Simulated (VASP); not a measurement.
Runs of VASP 6.6.1 on YLuN2. Symmetry: P4/mmm, No. 123, tetragonal system. The conventional cell has a = 3.409 Å, b = 3.409 Å, c = 4.819 Å, α = 90.00°, β = 90.00°, γ = 90.00°. Within 3.2 Å of Y (site symmetry 4/mmm) lie 6 N at 2.41 Å. N (site symmetry 4/mmm) has 2 Y at 2.41 Å and 4 Lu at 2.41 Å within 3.2 Å. Within 3.2 Å of N (site symmetry 4/mmm) lie 2 Lu at 2.41 Å and 4 Y at 2.41 Å. Lu (site symmetry 4/mmm) has 6 N at 2.41 Å within 3.2 Å. 

| level | k mesh | cutoff (eV) | smearing | gap on the mesh (eV) | pressure (GPa) |
| --- | --- | --- | --- | --- | --- |
| r2SCAN | 6 × 6 × 4 | 660 | fermi-dirac 0.02 eV | 0.45 | 0.6 |
| LDA | 6 × 6 × 4 | 600 | fermi-dirac 0.02 eV | none | -8.0 |
| PBEsol | 6 × 6 × 4 | 600 | fermi-dirac 0.02 eV | none | -3.8 |
| PBEsol | 5 × 5 × 5 | 600 | fermi-dirac 0.02 eV | none | (a) |
| PBEsol | 6 × 6 × 4 | 600 | methfessel-paxton 0.2 eV | none | -3.8 |

Alike in all rows: task single point; potentials or basis VASP PAW PBE potentials, release 64 (Y_sv, N, Lu); no spin polarisation; cell as given.

Task: Fill in the values left out.

Result: (a) -3.6.

Caveats: some runs use coarse meshes; semilocal functionals underestimate gaps, and a narrow one can read as zero; the PAW data sets were made with another functional, which shifts forces and pressure a little; spin-orbit coupling is left out, which moves the levels of the heavy elements; the cell stands under tension (at least some runs).

A k mesh can miss the band edges, and the runs leave out spin-orbit coupling on Lu, Y.

A gap of «none» marks levels without a gap at the run's occupations.

Wall times with 4 atoms in the input: LDA single point, 54 s; PBEsol single point (3 runs), 45 to 84 s each; r2SCAN single point, 5.4 min. They ran on one MPI rank of various AMD EPYC and Intel Xeon processors. Launch command: `mpirun -np 1 vasp_std > vasp.out`. The times give a sense of scale, and aren't a controlled comparison. The hosts were shared with other jobs, which can slow a run.
